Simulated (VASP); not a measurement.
# CaTl4O3 (P-4m2) in VASP: single point with PBE

Aim: the single point of CaTl4O3 with PBE.

Everything below comes from runs of VASP 6.6.1. Logs are shortened: lines on timing, memory, paths and dates and some standing lists are left out, and cuts for length are marked.

## 1. The cell of the first run

It takes space group P-4m2 (No. 115, tetragonal). The conventional cell has a = 3.852 Å, b = 3.852 Å, c = 13.913 Å, α = 90.00°, β = 90.00°, γ = 90.00°. Within 4.5 Å of Ca (site symmetry -4m2) lie 4 Tl at 3.40 Å and 4 Ca at 3.85 Å. Tl (site symmetry 2mm) has 4 O at 2.33 to 2.37 Å within 3.1 Å. Within 3.2 Å of Tl (site symmetry 2mm) lie 2 O at 2.42 Å. O (site symmetry 2mm) has 4 Tl at 2.33 to 2.42 Å within 3.1 Å. Within 3.1 Å of O (site symmetry -4m2) lie 4 Tl at 2.37 Å.

The cell was generated, and may not be a known phase.

## 2. Single point, PBE

INCAR reads:

```
PREC = Accurate
ENCUT = 600
EDIFF = 1E-6
ISMEAR = 0
SIGMA = 0.15
LREAL = F
LASPH = T
NELM = 120
ALGO = Normal
ISIF = 2
LWAVE = F
LCHARG = T
GGA = PE
LELF = T
LVHAR = T
NBANDS = 50
GGA_COMPAT = F
```

KPOINTS reads:

```
regular mesh
0
Gamma
  3 3 1
```

POSCAR reads:

```
CaTl4O3
1.0
    3.8519322823      0.0000000000      0.0000000000
    0.0000000000      3.8519322823      0.0000000000
    0.0000000000      0.0000000000     13.9131939032
Ca Tl O
1 4 3
Direct
    0.5000000000      0.5000000000      0.0000000000
    0.0000000000      0.5000000000      0.4012341343
    0.5000000000      0.0000000000      0.2014312476
    0.0000000000      0.5000000000      0.7985687524
    0.5000000000      0.0000000000      0.5987658657
    0.0000000000      0.0000000000      0.6934096059
    0.5000000000      0.5000000000      0.5000000000
    0.0000000000      0.0000000000      0.3065903941
```

Potentials or basis: VASP PAW PBE potentials, release 64 (Ca_sv, Tl_d, O).

Started as:

```
$ cat potpaw_PBE.64/Ca_sv/POTCAR potpaw_PBE.64/Tl_d/POTCAR potpaw_PBE.64/O/POTCAR > POTCAR
$ mpirun -np 1 vasp_std > vasp.out
```

OUTCAR:

```text
PREC = Accurate
   ENCUT = 600
   EDIFF = 1E-6
   ISMEAR = 0
   LREAL = F
   LASPH = T
   NELM = 120
   ISIF = 2
   GGA = PE

 ion  position               nearest neighbor table
   1  0.500  0.500  0.000-   3 3.40   4 3.40   3 3.40   4 3.40
   2  0.000  0.500  0.401-   8 2.33   8 2.33   7 2.37   7 2.37   5 3.87   5 3.87   5 3.87   5 3.87
                             3 3.89   3 3.89   3 3.89   3 3.89
   3  0.500  0.000  0.201-   8 2.42   8 2.42   1 3.40   1 3.40   2 3.89   2 3.89   2 3.89   2 3.89

   4  0.000  0.500  0.799-   6 2.42   6 2.42   1 3.40   1 3.40   5 3.89   5 3.89   5 3.89   5 3.89

   5  0.500  0.000  0.599-   6 2.33   6 2.33   7 2.37   7 2.37   2 3.87   2 3.87   2 3.87   2 3.87
                             4 3.89   4 3.89   4 3.89   4 3.89
   6  0.000  0.000  0.693-   5 2.33   5 2.33   4 2.42   4 2.42
   7  0.500  0.500  0.500-   2 2.37   5 2.37   5 2.37   2 2.37
   8  0.000  0.000  0.307-   2 2.33   2 2.33   3 2.42   3 2.42

  LATTYP: Found a simple tetragonal cell.
 ALAT       =     3.8519322823
 C/A-ratio  =     3.6120037642

  Lattice vectors:

 A1 = (   3.8519322823,   0.0000000000,   0.0000000000)
 A2 = (   0.0000000000,   3.8519322823,   0.0000000000)
 A3 = (   0.0000000000,   0.0000000000,  13.9131939032)

Analysis of symmetry for initial positions (statically):
=====================================================================
 Subroutine PRICEL returns:
 Original cell was already a primitive cell.

 Routine SETGRP: Setting up the symmetry group for a
 simple tetragonal supercell.

 Subroutine GETGRP returns: Found  8 space group operations
 (whereof  8 operations were pure point group operations)
 out of a pool of 16 trial point group operations.

The static configuration has the point symmetry D_2d.

Analysis of symmetry for dynamics (positions and initial velocities):
=====================================================================
 Subroutine PRICEL returns:
 Original cell was already a primitive cell.

 Routine SETGRP: Setting up the symmetry group for a
 simple tetragonal supercell.

 Subroutine GETGRP returns: Found  8 space group operations
 (whereof  8 operations were pure point group operations)
 out of a pool of 16 trial point group operations.

The dynamic configuration has the point symmetry D_2d.

 Subroutine INISYM returns: Found  8 space group operations
 (whereof  8 operations are pure point group operations),
 and found     1 'primitive' translations

----------------------------------------------------------------------------------------

                                     Primitive cell

  volume of cell :     206.4354

  direct lattice vectors                    reciprocal lattice vectors
     3.851932282  0.000000000  0.000000000     0.259609964  0.000000000  0.000000000
     0.000000000  3.851932282  0.000000000     0.000000000  0.259609964  0.000000000
     0.000000000  0.000000000 13.913193903     0.000000000  0.000000000  0.071874223

  length of vectors
     3.851932282  3.851932282 13.913193903     0.259609964  0.259609964  0.071874223

  position of ions in fractional coordinates (direct lattice)
     0.500000000  0.500000000  0.000000000
     0.000000000  0.500000000  0.401234134
     0.500000000  0.000000000  0.201431248
     0.000000000  0.500000000  0.798568752
     0.500000000  0.000000000  0.598765866
     0.000000000  0.000000000  0.693409606
     0.500000000  0.500000000  0.500000000
     0.000000000  0.000000000  0.306590394

  ion indices of the primitive-cell ions
   primitive index   ion index
                 1           1
                 2           2
                 3           3
                 4           4
                 5           5
                 6           6
                 7           7
                 8           8

----------------------------------------------------------------------------------------

 KPOINTS: regular mesh

Automatic generation of k-mesh.
 Grid dimensions read from file:
 generate k-points for:    3    3    1

 Generating k-lattice:

  Cartesian coordinates                     Fractional coordinates (reciprocal lattice)
     0.086536655  0.000000000  0.000000000     0.333333333  0.000000000  0.000000000
     0.000000000  0.086536655  0.000000000     0.000000000  0.333333333  0.000000000
     0.000000000  0.000000000  0.071874223     0.000000000  0.000000000  1.000000000

  Length of vectors
     0.086536655  0.086536655  0.071874223

  Shift w.r.t. Gamma in fractional coordinates (k-lattice)
     0.000000000  0.000000000  0.000000000

 Subroutine IBZKPT returns following result:
 ===========================================

 Found      3 irreducible k-points:

 Following reciprocal coordinates:
            Coordinates               Weight
  0.000000  0.000000  0.000000      1.000000
  0.333333  0.000000  0.000000      4.000000
  0.333333  0.333333  0.000000      4.000000
   k-points           NKPTS =      3   k-points in BZ     NKDIM =      3   number of bands    NBANDS=     50
   number of dos      NEDOS =    301   number of ions     NIONS =      8
   total plane-waves  NPLWV = 114688
   dimension x,y,z NGX =    32 NGY =   32 NGZ =  112
   dimension x,y,z NGXF=    64 NGYF=   64 NGZF=  224
   ions per type =               1   4   3
   NGX,Y,Z   is equivalent  to a cutoff of  13.81, 13.81, 13.38 a.u.
   NGXF,Y,Z  is equivalent  to a cutoff of  27.62, 27.62, 26.77 a.u.
 SYSTEM =  unknown system
   PREC   = accura    normal or accurate (medium, high low for compatibility)
   ISTART =      0    job   : 0-new  1-cont  2-samecut
   ICHARG =      2    charge: 1-file 2-atom 10-const
   ISPIN  =      1    spin polarized calculation?
   LNONCOLLINEAR =      F non collinear calculations
   LSORBIT =      F    spin-orbit coupling
   LASPH  =      T    aspherical Exc in radial PAW
   ENCUT  =  600.0 eV  44.10 Ry    6.64 a.u.   7.69  7.69 27.79*2*pi/ulx,y,z
   NELM   =    120;   NELMIN=  2; NELMDL= -5     # of ELM steps
   EDIFF  = 0.1E-05   stopping-criterion for ELM
   LREAL  =      F    real-space projection
   EDIFFG = 0.1E-04   stopping-criterion for IOM
   NSW    =      0    number of steps for IOM
   IBRION =     -1    ionic relax: 0-MD 1-quasi-New 2-CG
   NFREE  =      0    steps in history (QN), initial steepest desc. (CG)
   ISIF   =      2    stress and relaxation
   ISYM   =      2    0-nonsym 1-usesym 2-fastsym
   POTIM  = 0.5000    time-step for ionic-motion
   TEBEG  =    0.0;   TEEND  =   0.0 temperature during run
   PSTRESS=    0.0 pullay stress
   NELECT =      80.0000    total number of electrons
   NUPDOWN=      -1.0000    fix difference up-down
   EMIN   =  10.00;   EMAX   =-10.00  energy-range for DOS
   EFERMI =   0.00;   METHOD = LEGACY
   ISMEAR =     0;   SIGMA  =   0.15  broadening in eV -4-tet -1-fermi 0-gaus
   EFERMI_NEDOS =   21; number of points for ismear=-14 and -15
   IALGO  =     38    algorithm
   IMIX   =      4    mixing-type and parameters
     AMIX     =   0.40;   BMIX     =  1.00
     AMIX_MAG =   1.60;   BMIX_MAG =  1.00
  volume/ion in A,a.u.               =      25.80       174.14
  Fermi-wavevector in a.u.,A,eV,Ry     =   1.193558  2.255497 19.382590  1.424580
  Thomas-Fermi vector in A             =   2.329569
   LORBIT       =      0    0 simple, 1 ext, 2 COOP (PROOUT), +10 PAW based schemes
   GGA     = PE    functional components
   LHFCALC =     F    Hartree Fock is set to
   AEXX    =    0.0000 exact exchange contribution
   IVDW    =     0    specifies the selected vdW correction
   LEPSILON=     F    determine dielectric tensor
   LRPA    =     F    only Hartree local field effects (RPA)
 non-spin polarized calculation
 Gauss-broadening in eV      SIGMA  =   0.15
  energy-cutoff  :      600.00
  volume of cell :      206.44
 maximum number of plane-waves:      6900
 NGX is ok and might be reduce to    32

 number of electron      80.0000002 magnetization

 Free energy of the ion-electron system (eV)
  ---------------------------------------------------
  ext. energy  EPLUGINS =         0.00000000
  ---------------------------------------------------
  free energy    TOTEN  =       -28.73719056 eV

  energy without entropy =      -28.61342140  energy(sigma->0) =      -28.67530598

 E-fermi :   3.9265     XC(G=0):  -8.9095

 val. band max:        3.9097522257   @ k =   0.3333   0.0000   0.0000
 cond. band min:       3.9777899116   @ k =   0.3333   0.3333   0.0000
 fundamental gap:      0.0680376858
 Fermi energy:         3.9265075653

 k-point     1 :       0.0000    0.0000    0.0000
  band No.  band energies     occupation
      1     -38.5198      2.00000
      2     -19.5002      2.00000
      3     -19.4825      2.00000
      4     -19.4825      2.00000
      5     -14.2749      2.00000
      6     -14.1436      2.00000
[... 42 lines left out ...]
     49       8.8811      0.00000
     50       8.8811      0.00000

 k-point     2 :       0.3333    0.0000    0.0000
  band No.  band energies     occupation
      1     -38.5157      2.00000
      2     -19.5461      2.00000
      3     -19.4934      2.00000
      4     -19.4774      2.00000
      5     -14.1770      2.00000
      6     -14.0939      2.00000
[... 42 lines left out ...]
     49       7.4740      0.00000
     50       8.0776      0.00000

 k-point     3 :       0.3333    0.3333    0.0000
  band No.  band energies     occupation
      1     -38.5116      2.00000
      2     -19.5401      2.00000
      3     -19.5390      2.00000
      4     -19.4868      2.00000
      5     -14.1107      2.00000
      6     -14.0456      2.00000
[... 42 lines left out ...]
     49       7.3861      0.00000
     50       7.3996      0.00000

------------------------ aborting loop because EDIFF is reached ----------------------------------------

  FORCE on cell =-STRESS in cart. coord.  units (eV):
  Direction    XX          YY          ZZ          XY          YZ          ZX
  --------------------------------------------------------------------------------------
  -------------------------------------------------------------------------------------
  Total       -0.4388101     -0.4388101      1.0587861      0.0000000      0.0000000      0.0000000
  in kB       -3.4056742     -3.4056742      8.2174049      0.0000000      0.0000000      0.0000000
  external PRESSURE =       0.4686855 kB  Pullay stress =       0.0000000 kB

 VOLUME and BASIS-vectors are now :
 -----------------------------------------------------------------------------
  energy-cutoff  :      600.00
  volume of cell :      206.44
      direct lattice vectors                 reciprocal lattice vectors
     3.851932282  0.000000000  0.000000000     0.259609964  0.000000000  0.000000000
     0.000000000  3.851932282  0.000000000     0.000000000  0.259609964  0.000000000
     0.000000000  0.000000000 13.913193903     0.000000000  0.000000000  0.071874223

 POSITION                                       TOTAL-FORCE (eV/Angst)
 -----------------------------------------------------------------------------------
      1.92597      1.92597      0.00000        -0.000000      0.000000      0.000000
      0.00000      1.92597      5.58245        -0.000000     -0.000000      0.057321
      1.92597      0.00000      2.80255         0.000000     -0.000000      0.021926
      0.00000      1.92597     11.11064        -0.000000     -0.000000     -0.021926
      1.92597      0.00000      8.33075        -0.000000     -0.000000     -0.057321
      0.00000      0.00000      9.64754        -0.000000     -0.000000      0.037271
      1.92597      1.92597      6.95660        -0.000000      0.000000      0.000000
      0.00000      0.00000      4.26565        -0.000000     -0.000000     -0.037271
 -----------------------------------------------------------------------------------
    total drift:                                0.000000     -0.000000      0.000000

  FREE ENERGIE OF THE ION-ELECTRON SYSTEM (eV)
  ---------------------------------------------------
  free  energy   TOTEN  =       -28.7371905568 eV

  energy  without entropy=      -28.6134213999  energy(sigma->0) =      -28.67530598
```

It took 99 s on 1 thread of Intel Xeon (Emerald Rapids), shared host; peak memory 0.34 GiB.

What came out:

- Free energy: -28.7372 eV
- Pressure: 0.0 GPa
- Largest force: 0.057 eV/Å
- Band gap on the k mesh: zero (bands 40 and 41 overlap by 0.56 eV)

Forces in eV/Å, atoms in the order of the input:
```
Ca   0.000  0.000  0.000
Tl   0.000  0.000  0.057
Tl   0.000  0.000  0.022
Tl   0.000  0.000 -0.022
Tl   0.000  0.000 -0.057
O    0.000  0.000  0.037
O    0.000  0.000  0.000
O    0.000  0.000 -0.037
```

Levels at points of the mesh, in eV from the Fermi level:
```csv
k point,band 39,band 40,band 41,band 42,band 43,band 44
"(0.00, 0.00, 0.00)",-2.13,-0.64,-0.41,0.93,1.44,1.94
```

Caveat: the k points lie up to 0.54 Å⁻¹ apart, too coarse for converged energies and pressures of a metal; spin-orbit coupling is left out, which moves the levels of the heavy elements.

The gap in the log of VASP goes by the Fermi energy; the results here count the filled bands.